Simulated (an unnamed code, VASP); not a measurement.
## CsPbCl3 in VASP and in the unnamed code

File POSCAR:

```
CsPbCl3
1.0
    5.6339572700      0.0000000000      0.0000000000
    0.0000000000      5.6339572700      0.0000000000
    0.0000000000      0.0000000000      5.6339572700
Cs Pb Cl
1 1 3
Direct
    0.0000000000      0.0000000000      0.0000000000
    0.5000000000      0.5000000000      0.5000000000
    0.5000000000      0.5000000000      0.0000000000
    0.0000000000      0.5000000000      0.5000000000
    0.5000000000      0.0000000000      0.5000000000
```

Contents of INCAR.step1:

```
PREC = Accurate ; ENCUT = 520
ISMEAR = -1 ; SIGMA = 0.02
LREAL = False ; LASPH = True
NELM = 80 ; GGA = PE
ALGO = Normal ; EDIFF = 1E-4
LWAVE = True ; LCHARG = False
KPAR = 4
```

INCAR.step2

```
PREC = Accurate ; ENCUT = 520
EDIFF = 1E-7 ; ISMEAR = -1
SIGMA = 0.02 ; LREAL = False
LASPH = True ; NELM = 80
ALGO = Normal ; ISIF = 2
LWAVE = False ; LCHARG = False
METAGGA = R2SCAN ; LMIXTAU = True
IBRION = 2 ; NSW = 50
EDIFFG = -0.01 ; ISTART = 1
KPAR = 4
```

KPOINTS

```
regular mesh
0
Gamma
  6 6 6
```

Input for the unnamed code:

```yaml
crystal:
  lattice:
    - [5.63395727, 0.0, 0.0]
    - [0.0, 5.63395727, 0.0]
    - [0.0, 0.0, 5.63395727]
  atoms:
    - { symbol: Cs, position: [0.0, 0.0, 0.0] }
    - { symbol: Pb, position: [0.5, 0.5, 0.5] }
    - { symbol: Cl, position: [0.5, 0.5, 0.0] }
    - { symbol: Cl, position: [0.0, 0.5, 0.5] }
    - { symbol: Cl, position: [0.5, 0.0, 0.5] }
  symmetry: { tolerance: 0.0003 }
hamiltonian:
  xc: r2scan
  pseudopotentials: { kind: paw, paw: { folder: soft_1 } }
basis:
  ecutwfc: 500
magnetization:
  spin_polarized: false
scf:
  occupations: { method: fermi_dirac, width: 0.02 }
kpoints:
  mp_grid: { grid: [6, 6, 6], shift: [0, 0, 0] }
  band_path:
    path:
      - [0.0, 0.0, 0.0]
      - [0.0, 0.5, 0.0]
      - [0.5, 0.5, 0.0]
      - [0.0, 0.0, 0.0]
      - [0.5, 0.5, 0.5]
      - [0.0, 0.5, 0.0]
      - [0.5, 0.5, 0.5]
      - [0.5, 0.5, 0.0]
    npoints: 10
output:
  forces: true
  stress: true
  eigenvalues: true
  write_potential: true
  elf: true
  volumetric_format: npy
  dos: { e_range: [-12, 8], de: 0.05 }
relax:
  max_steps: 30
```

Alike in both runs: task relaxation of the atoms; functional r2SCAN; k mesh 6 × 6 × 6; occupations fermi-dirac, width 0.02 eV; no spin polarisation.

|  | VASP | unnamed code |
| --- | --- | --- |
| version | VASP 6.6.1 | unnamed code |
| potentials or method | VASP PAW PBE potentials, release 64 (Cs_sv, Pb_d, Cl) | PAW plane waves |
| plane-wave cutoff (eV) | 520 | 500 |
| valence electrons in the cell | 44 | 44 |

```csv
,VASP,unnamed code,unnamed code less VASP
"gap on the k mesh at the Fermi level, each at its own relaxed structure (eV)",2.38,2.38,-0.003
```

VASP's potentials were made for PBE, not for r2SCAN. The unnamed code's warnings: stress scf threshold loose.

Neither program's run includes spin-orbit coupling. Noted on VASP's run: the relaxation stopped at its first step, so nothing moved.

Cost of the runs:

- unnamed code: 16 s of wall time on 2 threads of an Intel Xeon Platinum 8375C (Ice Lake), started by `dft run input.yaml --threads 2 --pin off --max-ram 5632MiB --backend cpu --events-out ev --progress --plain --runs-dir out`.

Each time is that of a single run on a host shared with other jobs, which can slow it. The unnamed code's time covers its whole relaxation. The unnamed code was a development build. These times show the scale of the cost.
